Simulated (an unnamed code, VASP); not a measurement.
# One calculation of CdTe, two programs

```
CELL_PARAMETERS angstrom
4.53070 0.00000 0.00000
0.00000 6.40738 0.00000
0.00000 0.00000 20.53070
ATOMIC_POSITIONS crystal
Cd 0.25000 0.08330 0.41472
Cd 0.75000 0.67183 0.50000
Cd 0.25000 0.08331 0.58528
Te 0.75000 0.87471 0.38053
Te 0.25000 0.41213 0.50000
Te 0.75000 0.87472 0.61947
```

Alike in both runs: functional LDA; k mesh 7 × 5 × 1; occupations fermi-dirac, width 0.02 eV; no spin polarisation.

The unnamed code relaxed the structure, and its values are those at the end. VASP's run is a single point on that final structure, the one shown.

|  | VASP | unnamed code |
| --- | --- | --- |
| version | VASP 6.6.1 | unnamed code |
| potentials or method | VASP PAW LDA potentials, release 64 (Cd, Te) | PAW with the unnamed code's default frozen-core files, scalar-relativistic |
| plane-wave cutoff (eV) | 520 | 420 |
| valence electrons in the cell | 54 | 108 |

The unnamed code gave:

```
gap on the k mesh at the Fermi level (eV) : 1.46
rms of the force components (eV/Å)        : 0.003
```

Problem. What did VASP give for the same quantities?

Solution. gap on the k mesh at the Fermi level (eV): 1.47; rms of the force components (eV/Å): 0.024.

LDA's correlation is that of Perdew and Zunger in VASP and of Perdew and Wang (1992) in the unnamed code. VASP's potentials hold 54 valence electrons a cell and the unnamed code's 108, so a difference there can come from the potentials and not from the codes. The unnamed code's warnings: stress scf threshold loose, xc potential rough in thin density.

Neither program's run includes spin-orbit coupling.

Run times:

|  | unnamed code | VASP |
| --- | --- | --- |
| wall time | 101 s | not given |
| run on | 2 threads | 1 core |
| processor | Intel Xeon Platinum 8488C (Sapphire Rapids) | Intel Xeon 6975P-C (Granite Rapids) |
| launch command | `dft run input.yaml --threads 2 --pin off --max-ram 4096MiB --backend cpu --events-out ev --progress --plain --runs-dir out` | `mpirun -np 1 vasp_std > vasp.out` |

Each run was timed once on a shared host, so it is rough. The unnamed code's time covers its whole relaxation, of 6 steps. The unnamed code was a development build. These times show the scale of the cost.
